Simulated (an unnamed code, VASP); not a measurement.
# Cu in VASP and in the unnamed code

```
Cu
1.0
    -1.56526    1.56526    1.35488
     1.56526   -1.56526    1.35488
     1.56526    1.56526   -1.35488
Cu
1
Direct
  0.00000 0.00000 0.00000
```

Alike in both runs: task single point; functional PBE; k mesh 24 × 24 × 24; occupations gaussian, width 0.15 eV; no spin polarisation.

|  | VASP | unnamed code |
| --- | --- | --- |
| version | VASP 6.6.1 | unnamed code |
| potentials or method | VASP PAW PBE potentials, release 64 (Cu_sv_GW) | scalar-relativistic, plane waves, PAW |
| plane-wave cutoff (eV) | 820 | 520 |
| valence electrons in the cell | 19 | 19 |

|  | VASP | unnamed code | unnamed code less VASP |
| --- | --- | --- | --- |
| gap on the k mesh at the Fermi level (eV) | none | none | - |
| pressure (GPa) | -10.7 | -10.4 | +0.26 |
| traceless stress, the component that is largest in VASP (GPa) | 0.62 | 0.63 | +0.009 |

A gap of «none» marks a metal or a gap that the smearing closes.

Run times:

- unnamed code: 16 s of wall time on 1 thread of an Arm Neoverse V1, started by `dft run input.yaml --threads 1 --pin off --max-ram 2048MiB --backend cpu --events-out ev --progress --plain --runs-dir out`.

Each time is that of a single run on a host shared with other jobs, which can slow it. A time includes anything else that the run computed. The unnamed code was a development build. These times show the scale of the cost.
